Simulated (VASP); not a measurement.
# HoSi2O (P6/mmm) in VASP: a series of runs

Runs on HoSi2O. Level: PBE. Tasks: single point, relaxation of cell and atoms.

All numbers are computed with VASP 6.6.1; they aren't measurements. Logs are shortened: lines on timing, memory, paths and dates and some standing lists are left out, and cuts for length are marked.

### Step 1. The cell of the first run

The structure is hexagonal, space group P6/mmm (No. 191). Conventional cell: a = 4.306 Å, b = 4.306 Å, c = 4.303 Å, α = 90.00°, β = 90.00°, γ = 120.00°. Ho (site symmetry 6/mmm) has 2 O at 2.15 Å within 2.8 Å. Si (site symmetry -6m2) has 3 O at 2.49 Å and 3 Si at 2.49 Å and 6 Ho at 3.29 Å within 3.3 Å. O (site symmetry 6/mmm) has 2 Ho at 2.15 Å and 6 Si at 2.49 Å within 2.8 Å.

The cell was generated, and may not be a known phase.

### Step 2. Single point, PBE

The input, INCAR:

```
PREC = Accurate
ENCUT = 800
EDIFF = 1E-6
ISMEAR = 0
SIGMA = 0.1
LREAL = F
LASPH = T
NELM = 300
ALGO = All
ISIF = 2
LWAVE = F
LCHARG = F
GGA = PE
NBANDS = 26
GGA_COMPAT = F
LMAXMIX = 6
ISEARCH = 1
KPAR = 4
```

The input, KPOINTS:

```
Automatic mesh
0
Gamma
  6 6 4
```

The input, POSCAR:

```
HoSi2O
1.0
    4.3056416582      0.0000000000      0.0000000000
   -2.1528208291      3.7287950556      0.0000000000
    0.0000000000      0.0000000000      4.3030718550
Ho Si O
1 2 1
Direct
    0.0000000000      0.0000000000      0.0000000000
    0.3333333333      0.6666666667      0.5000000000
    0.6666666667      0.3333333333      0.5000000000
    0.0000000000      0.0000000000      0.5000000000
```

Potentials or basis: VASP PAW PBE potentials, release 64 (Ho, Si, O).

Launch:

```sh
> cat potpaw_PBE.64/Ho/POTCAR potpaw_PBE.64/Si/POTCAR potpaw_PBE.64/O/POTCAR > POTCAR
> mpirun -np 4 vasp_std > vasp.out
```

OUTCAR:

```text
PREC = Accurate
   ENCUT = 800
   EDIFF = 1E-6
   ISMEAR = 0
   LREAL = F
   LASPH = T
   NELM = 300
   ISIF = 2
   GGA = PE

 ion  position               nearest neighbor table
   1  0.000  0.000  0.000-   4 2.15   4 2.15   2 3.29   2 3.29   3 3.29   3 3.29   3 3.29   3 3.29
                             2 3.29   2 3.29   3 3.29   3 3.29   2 3.29   2 3.29
   2  0.333  0.667  0.500-   4 2.49   3 2.49   3 2.49   4 2.49   4 2.49   3 2.49   1 3.29   1 3.29
                             1 3.29   1 3.29   1 3.29   1 3.29
   3  0.667  0.333  0.500-   2 2.49   4 2.49   2 2.49   4 2.49   4 2.49   2 2.49   1 3.29   1 3.29
                             1 3.29   1 3.29   1 3.29   1 3.29
   4  0.000  0.000  0.500-   1 2.15   1 2.15   3 2.49   2 2.49   3 2.49   2 2.49   3 2.49   2 2.49

  LATTYP: Found a hexagonal cell.
 ALAT       =     4.3056416582
 C/A-ratio  =     0.9994031544

  Lattice vectors:

 A1 = (   4.3056416582,   0.0000000000,   0.0000000000)
 A2 = (  -2.1528208291,   3.7287950556,   0.0000000000)
 A3 = (   0.0000000000,   0.0000000000,   4.3030718550)

Analysis of symmetry for initial positions (statically):
=====================================================================
 Subroutine PRICEL returns:
 Original cell was already a primitive cell.

 Routine SETGRP: Setting up the symmetry group for a
 hexagonal supercell.

 Subroutine GETGRP returns: Found 24 space group operations
 (whereof 24 operations were pure point group operations)
 out of a pool of 24 trial point group operations.

The static configuration has the point symmetry D_6h.

Analysis of symmetry for dynamics (positions and initial velocities):
=====================================================================
 Subroutine PRICEL returns:
 Original cell was already a primitive cell.

 Routine SETGRP: Setting up the symmetry group for a
 hexagonal supercell.

 Subroutine GETGRP returns: Found 24 space group operations
 (whereof 24 operations were pure point group operations)
 out of a pool of 24 trial point group operations.

The dynamic configuration has the point symmetry D_6h.

 Subroutine INISYM returns: Found 24 space group operations
 (whereof 24 operations are pure point group operations),
 and found     1 'primitive' translations

----------------------------------------------------------------------------------------

                                     Primitive cell

  volume of cell :      69.0852

  direct lattice vectors                    reciprocal lattice vectors
     4.305641658  0.000000000  0.000000000     0.232253420  0.134091575  0.000000000
    -2.152820829  3.728795056  0.000000000     0.000000000  0.268183149  0.000000000
     0.000000000  0.000000000  4.303071855     0.000000000  0.000000000  0.232392122

  length of vectors
     4.305641658  4.305641658  4.303071855     0.268183149  0.268183149  0.232392122

  position of ions in fractional coordinates (direct lattice)
     0.000000000  0.000000000  0.000000000
     0.333333333  0.666666667  0.500000000
     0.666666667  0.333333333  0.500000000
     0.000000000  0.000000000  0.500000000

  ion indices of the primitive-cell ions
   primitive index   ion index
                 1           1
                 2           2
                 3           3
                 4           4

----------------------------------------------------------------------------------------

 KPOINTS: Automatic mesh

Automatic generation of k-mesh.
 Grid dimensions read from file:
 generate k-points for:    6    6    4

 Generating k-lattice:

  Cartesian coordinates                     Fractional coordinates (reciprocal lattice)
     0.038708903  0.022348596  0.000000000     0.166666667 -0.000000000  0.000000000
     0.000000000  0.044697192  0.000000000     0.000000000  0.166666667  0.000000000
     0.000000000  0.000000000  0.058098031     0.000000000  0.000000000  0.250000000

  Length of vectors
     0.044697192  0.044697192  0.058098031

  Shift w.r.t. Gamma in fractional coordinates (k-lattice)
     0.000000000  0.000000000  0.000000000

 Subroutine IBZKPT returns following result:
 ===========================================

 Found     21 irreducible k-points:

 Following reciprocal coordinates:
            Coordinates               Weight
  0.000000  0.000000  0.000000      1.000000
  0.166667 -0.000000  0.000000      6.000000
  0.333333 -0.000000  0.000000      6.000000
  0.500000 -0.000000  0.000000      3.000000
  0.166667  0.166667  0.000000      6.000000
  0.333333  0.166667  0.000000     12.000000
[... 13 lines left out ...]
  0.333333  0.166667  0.500000     12.000000
  0.333333  0.333333  0.500000      2.000000
   k-points           NKPTS =     21   k-points in BZ     NKDIM =     21   number of bands    NBANDS=     26
   number of dos      NEDOS =    301   number of ions     NIONS =      4
   total plane-waves  NPLWV =  64000
   dimension x,y,z NGX =    40 NGY =   40 NGZ =   40
   dimension x,y,z NGXF=    80 NGYF=   80 NGZF=   80
   ions per type =               1   2   1
   NGX,Y,Z   is equivalent  to a cutoff of  15.44, 15.44, 15.45 a.u.
   NGXF,Y,Z  is equivalent  to a cutoff of  30.89, 30.89, 30.91 a.u.
 SYSTEM =  unknown system
   PREC   = accura    normal or accurate (medium, high low for compatibility)
   ISTART =      0    job   : 0-new  1-cont  2-samecut
   ICHARG =      2    charge: 1-file 2-atom 10-const
   ISPIN  =      1    spin polarized calculation?
   LNONCOLLINEAR =      F non collinear calculations
   LSORBIT =      F    spin-orbit coupling
   LASPH  =      T    aspherical Exc in radial PAW
   ENCUT  =  800.0 eV  58.80 Ry    7.67 a.u.   9.93  9.93  9.92*2*pi/ulx,y,z
   NELM   =    300;   NELMIN=  2; NELMDL= -5     # of ELM steps
   EDIFF  = 0.1E-05   stopping-criterion for ELM
   LREAL  =      F    real-space projection
   EDIFFG = 0.1E-04   stopping-criterion for IOM
   NSW    =      0    number of steps for IOM
   IBRION =     -1    ionic relax: 0-MD 1-quasi-New 2-CG
   NFREE  =      0    steps in history (QN), initial steepest desc. (CG)
   ISIF   =      2    stress and relaxation
   ISYM   =      2    0-nonsym 1-usesym 2-fastsym
   POTIM  = 0.5000    time-step for ionic-motion
   TEBEG  =    0.0;   TEEND  =   0.0 temperature during run
   PSTRESS=    0.0 pullay stress
   NELECT =      35.0000    total number of electrons
   NUPDOWN=      -1.0000    fix difference up-down
   EMIN   =  10.00;   EMAX   =-10.00  energy-range for DOS
   EFERMI =   0.00;   METHOD = LEGACY
   ISMEAR =     0;   SIGMA  =   0.10  broadening in eV -4-tet -1-fermi 0-gaus
   EFERMI_NEDOS =   21; number of points for ismear=-14 and -15
   IALGO  =     58    algorithm
   IMIX   =      4    mixing-type and parameters
     AMIX     =   0.40;   BMIX     =  1.00
     AMIX_MAG =   1.60;   BMIX_MAG =  1.00
  volume/ion in A,a.u.               =      17.27       116.55
  Fermi-wavevector in a.u.,A,eV,Ry     =   1.305076  2.466236 23.173765  1.703224
  Thomas-Fermi vector in A             =   2.435969
   LORBIT       =      0    0 simple, 1 ext, 2 COOP (PROOUT), +10 PAW based schemes
   GGA     = PE    functional components
   LHFCALC =     F    Hartree Fock is set to
   AEXX    =    0.0000 exact exchange contribution
   IVDW    =     0    specifies the selected vdW correction
   LEPSILON=     F    determine dielectric tensor
   LRPA    =     F    only Hartree local field effects (RPA)
 non-spin polarized calculation
 Gauss-broadening in eV      SIGMA  =   0.10
  energy-cutoff  :      800.00
  volume of cell :       69.09
 maximum number of plane-waves:      3570
 NGX is ok and might be reduce to    40

 number of electron      35.0000000 magnetization

 Free energy of the ion-electron system (eV)
  ---------------------------------------------------
  ext. energy  EPLUGINS =         0.00000000
  ---------------------------------------------------
  free energy    TOTEN  =       -22.62384580 eV

  energy without entropy =      -22.46631973  energy(sigma->0) =      -22.54508276

 E-fermi :   5.1702     XC(G=0): -10.5732

 val. band max:        5.1656604736   @ k =   0.3333   0.3333   0.2500
 cond. band min:       5.1754665873   @ k =   0.3333   0.1667   0.5000
 fundamental gap:      0.0098061137
 Fermi energy:         5.1702488090

 k-point     1 :       0.0000    0.0000    0.0000
  band No.  band energies     occupation
      1     -41.1345      2.00000
      2     -16.6935      2.00000
      3     -16.3901      2.00000
      4     -16.3901      2.00000
      5     -13.6968      2.00000
      6      -4.1587      2.00000
[... 18 lines left out ...]
     25      10.0425      0.00000
     26      11.3431      0.00000

 k-point     2 :       0.1667   -0.0000    0.0000
  band No.  band energies     occupation
      1     -41.1339      2.00000
      2     -16.6899      2.00000
      3     -16.4150      2.00000
      4     -16.3957      2.00000
      5     -13.6585      2.00000
      6      -4.2041      2.00000
[... 18 lines left out ...]
     25      10.0571      0.00000
     26      10.6262      0.00000

 k-point     3 :       0.3333   -0.0000    0.0000
  band No.  band energies     occupation
      1     -41.1327      2.00000
      2     -16.6825      2.00000
      3     -16.4637      2.00000
      4     -16.4069      2.00000
      5     -13.5815      2.00000
      6      -4.2568      2.00000
[... 18 lines left out ...]
     25       9.7879      0.00000
     26      10.0203      0.00000

 k-point     4 :       0.5000   -0.0000    0.0000
  band No.  band energies     occupation
      1     -41.1321      2.00000
      2     -16.6789      2.00000
      3     -16.4876      2.00000
      4     -16.4125      2.00000
      5     -13.5427      2.00000
      6      -4.2597      2.00000
[... 18 lines left out ...]
     25       9.4130      0.00000
     26      12.2436      0.00000

 k-point     5 :       0.1667    0.1667    0.0000
  band No.  band energies     occupation
      1     -41.1330      2.00000
      2     -16.6844      2.00000
      3     -16.4470      2.00000
      4     -16.4089      2.00000
      5     -13.6009      2.00000
      6      -4.2204      2.00000
[... 18 lines left out ...]
     25       9.7780      0.00000
     26      10.3305      0.00000

 k-point     6 :       0.3333    0.1667    0.0000
  band No.  band energies     occupation
      1     -41.1321      2.00000
      2     -16.6789      2.00000
      3     -16.4750      2.00000
      4     -16.4253      2.00000
      5     -13.5429      2.00000
      6      -4.1106      2.00000
[... 340 lines left out ...]
 k-point    18 :       0.5000   -0.0000    0.5000
  band No.  band energies     occupation
      1     -41.1282      2.00000
      2     -17.6024      2.00000
      3     -16.4616      2.00000
      4     -16.3952      2.00000
      5     -11.6578      2.00000
      6      -4.4252      2.00000
[... 18 lines left out ...]
     25      11.4801      0.00000
     26      11.8687      0.00000

 k-point    19 :       0.1667    0.1667    0.5000
  band No.  band energies     occupation
      1     -41.1291      2.00000
      2     -17.6206      2.00000
      3     -16.4250      2.00000
      4     -16.3915      2.00000
      5     -11.6984      2.00000
      6      -4.1400      2.00000
[... 18 lines left out ...]
     25      10.9242      0.00000
     26      12.0110      0.00000

 k-point    20 :       0.3333    0.1667    0.5000
  band No.  band energies     occupation
      1     -41.1283      2.00000
      2     -17.6024      2.00000
      3     -16.4505      2.00000
      4     -16.4065      2.00000
      5     -11.6582      2.00000
      6      -4.2275      2.00000
[... 18 lines left out ...]
     25      11.2590      0.00000
     26      11.6975      0.00000

 k-point    21 :       0.3333    0.3333    0.5000
  band No.  band energies     occupation
      1     -41.1280      2.00000
      2     -17.5964      2.00000
      3     -16.4353      2.00000
      4     -16.4353      2.00000
      5     -11.6449      2.00000
      6      -3.6335      2.00000
[... 18 lines left out ...]
     25      10.8204      0.00000
     26      11.7095      0.00000

------------------------ aborting loop because EDIFF is reached ----------------------------------------

  FORCE on cell =-STRESS in cart. coord.  units (eV):
  Direction    XX          YY          ZZ          XY          YZ          ZX
  --------------------------------------------------------------------------------------
  -------------------------------------------------------------------------------------
  Total       -0.4055211     -0.4055211      1.4343753      0.0000000      0.0000000      0.0000000
  in kB       -9.4045714     -9.4045714     33.2650667      0.0000000      0.0000000      0.0000000
  external PRESSURE =       4.8186413 kB  Pullay stress =       0.0000000 kB

 VOLUME and BASIS-vectors are now :
 -----------------------------------------------------------------------------
  energy-cutoff  :      800.00
  volume of cell :       69.09
      direct lattice vectors                 reciprocal lattice vectors
     4.305641658  0.000000000  0.000000000     0.232253420  0.134091575  0.000000000
    -2.152820829  3.728795056  0.000000000     0.000000000  0.268183149  0.000000000
     0.000000000  0.000000000  4.303071855     0.000000000  0.000000000  0.232392122

 POSITION                                       TOTAL-FORCE (eV/Angst)
 -----------------------------------------------------------------------------------
      0.00000      0.00000      0.00000         0.000000      0.000000      0.000000
     -0.00000      2.48586      2.15154        -0.000000     -0.000000     -0.000000
      2.15282      1.24293      2.15154         0.000000      0.000000      0.000000
      0.00000      0.00000      2.15154         0.000000      0.000000      0.000000
 -----------------------------------------------------------------------------------
    total drift:                                0.000000     -0.000000      0.000000

  FREE ENERGIE OF THE ION-ELECTRON SYSTEM (eV)
  ---------------------------------------------------
  free  energy   TOTEN  =       -22.6238458002 eV

  energy  without entropy=      -22.4663245955  energy(sigma->0) =      -22.54508520
```

Wall time 2.2 min (4 MPI ranks of Intel Xeon Platinum 8375C at 2.90GHz (Ice Lake), shared host); peak memory 0.34 GiB.

Results:

* Free energy: -22.6238 eV
* Pressure: 0.5 GPa
* Band gap on the k mesh: zero (an odd number of electrons rules out a gap without spin polarisation)

Caveat: the k points lie up to 0.37 Å⁻¹ apart, too coarse for converged energies and pressures of a metal; spin-orbit coupling is left out, which moves the levels of the heavy elements; an odd number of electrons without spin polarisation forces a metal; a magnetic or distorted state may lie lower; the run has no spin polarisation; semilocal functionals describe open f shells poorly, which spoils levels, moments and volumes.

### Step 3. Relaxation of cell and atoms, PBE

The input, INCAR:

```
PREC = Accurate
ENCUT = 800
EDIFF = 1E-7
ISMEAR = 0
SIGMA = 0.1
LREAL = False
LASPH = True
NELM = 300
ALGO = All
ISIF = 3
LWAVE = False
LCHARG = False
GGA = PE
IBRION = 2
NSW = 100
EDIFFG = -0.01
GGA_COMPAT = False
NELMIN = 4
LMAXMIX = 6
ISEARCH = 1
KPAR = 4
```

The input, KPOINTS:

```
regular mesh
0
Gamma
  12 12 12
```

POSCAR is that of step 2.

Potentials or basis: VASP PAW PBE potentials, release 64 (Ho, Si, O).

Launch:

```sh
> cat potpaw_PBE.64/Ho/POTCAR potpaw_PBE.64/Si/POTCAR potpaw_PBE.64/O/POTCAR > POTCAR
> mpirun -np 4 vasp_std > vasp.out
```

It took 27 min on 4 MPI ranks of Intel Xeon Platinum 8259CL at 2.50GHz (Skylake/Cascade Lake), shared host; peak memory 0.9 GiB.

Results (log left out):

* Free energy: -22.6384 eV
* Relaxed volume: 17.27 Å³/atom
* Relaxed cell: a = 4.275 Å, b = 4.275 Å, c = 4.364 Å, α = 90.00°, β = 90.00°, γ = 120.00°
* Space group after relaxing (to 0.1 Å): P6/mmm (No. 191)
* Energy gained by relaxing: 3.0 meV/atom
* Ionic steps: 4
* Pressure after relaxing: 0.0 GPa
* Band gap on the k mesh: zero (an odd number of electrons rules out a gap without spin polarisation)

Step by step:
| step | energy change (eV) | largest force (eV/Å) | pressure (GPa) | volume (Å³) |
| --- | --- | --- | --- | --- |
| 1 | 0.0000 | 0.0000 | 0.56 | 69.09 |
| 2 | -0.0108 | 0.0000 | -0.74 | 69.68 |
| 3 | -0.0111 | 0.0000 | -0.55 | 69.59 |
| 4 | -0.0122 | 0.0000 | 0.01 | 69.06 |

Final structure:
```cif
data_structure
_symmetry_space_group_name_H-M 'P 1'
_symmetry_Int_Tables_number 1
_cell_length_a 4.2747
_cell_length_b 4.2747
_cell_length_c 4.3640
_cell_angle_alpha 90.000
_cell_angle_beta 90.000
_cell_angle_gamma 120.000
_cell_volume 69.06
loop_
_atom_site_label
_atom_site_type_symbol
_atom_site_fract_x
_atom_site_fract_y
_atom_site_fract_z
_atom_site_occupancy
Ho1 Ho 0.00000 0.00000 0.00000 1
Si1 Si 0.33333 0.66667 0.50000 1
Si2 Si 0.66667 0.33333 0.50000 1
O1 O 0.00000 0.00000 0.50000 1
```

Levels at points of the mesh, in eV from the Fermi level:
| k point | band 15 | band 16 | band 17 | band 18 | band 19 | band 20 | band 21 |
| --- | --- | --- | --- | --- | --- | --- | --- |
| (0.00, 0.00, 0.00) | -0.12 | -0.09 | -0.09 | -0.04 | 0.08 | 0.52 | 0.86 |
| (0.50, 0.00, 0.00) | -0.07 | -0.07 | 0.00 | 0.09 | 0.58 | 1.48 | 1.83 |
| (0.00, 0.00, 0.50) | -0.24 | -0.19 | -0.10 | -0.03 | 0.05 | 0.05 | 2.22 |
| (0.50, 0.00, 0.50) | -0.19 | -0.10 | -0.09 | -0.06 | -0.05 | 0.56 | 2.53 |

Caveat: spin-orbit coupling is left out, which moves the levels of the heavy elements; an odd number of electrons without spin polarisation forces a metal; a magnetic or distorted state may lie lower; the run has no spin polarisation; semilocal functionals describe open f shells poorly, which spoils levels, moments and volumes.
